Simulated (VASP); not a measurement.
Set up this calculation in VASP 6.6.1, as the native input.

| Quantity | Value |
| --- | --- |
| Task | single point |
| Functional | PBEsol |
| Potentials or basis | VASP PAW PBE potentials, release 64 (Bi_d) |
| Cutoff | 520 eV |
| k mesh | 12 × 12 × 12 |
| Occupations | gaussian, width 0.1 eV |
| Spin | no spin polarisation |
| Dipole correction | no |
| Further INCAR settings | ALGO = Fast; EDIFF = 1e-06; NBANDS = 22 |

The structure of Bi lies in POSCAR:

```
Bi
1.0
    2.2629250643      1.3065003950      3.8799988629
   -2.2629250643      1.3065003950      3.8799988629
    0.0000000000     -2.6130007901      3.8799988629
Bi
2
Direct
    0.2367594340      0.2367594340      0.2367594340
    0.7632405660      0.7632405660      0.7632405660
```

One way to write it, as run:

INCAR

```
PREC = Accurate
ENCUT = 520
EDIFF = 1E-6
ISMEAR = 0
SIGMA = 0.1
LREAL = False
LASPH = True
NELM = 100
ALGO = Fast
ISIF = 2
LWAVE = False
LCHARG = False
GGA = PS
NBANDS = 22
```

KPOINTS

```
Automatic mesh
0
Gamma
  12 12 12
```

Potentials or basis: VASP PAW PBE potentials, release 64 (Bi_d).

Run with:

```bash
$ cat potpaw_PBE.64/Bi_d/POTCAR > POTCAR
$ mpirun -np 1 vasp_std > vasp.out
```

It gave:

```
Pressure               : 0.0 GPa
Band gap on the k mesh : zero (bands 15 and 16 overlap by 0.20 eV)
```

Caveat: the PAW data sets were made with another functional, which shifts forces and pressure a little; spin-orbit coupling is left out, which moves the levels of the heavy elements.

Wall time 2.9 min on 1 thread of Intel(R) Xeon(R) 6975P-C (Granite Rapids), on a shared host, peak memory 0.36 GiB.
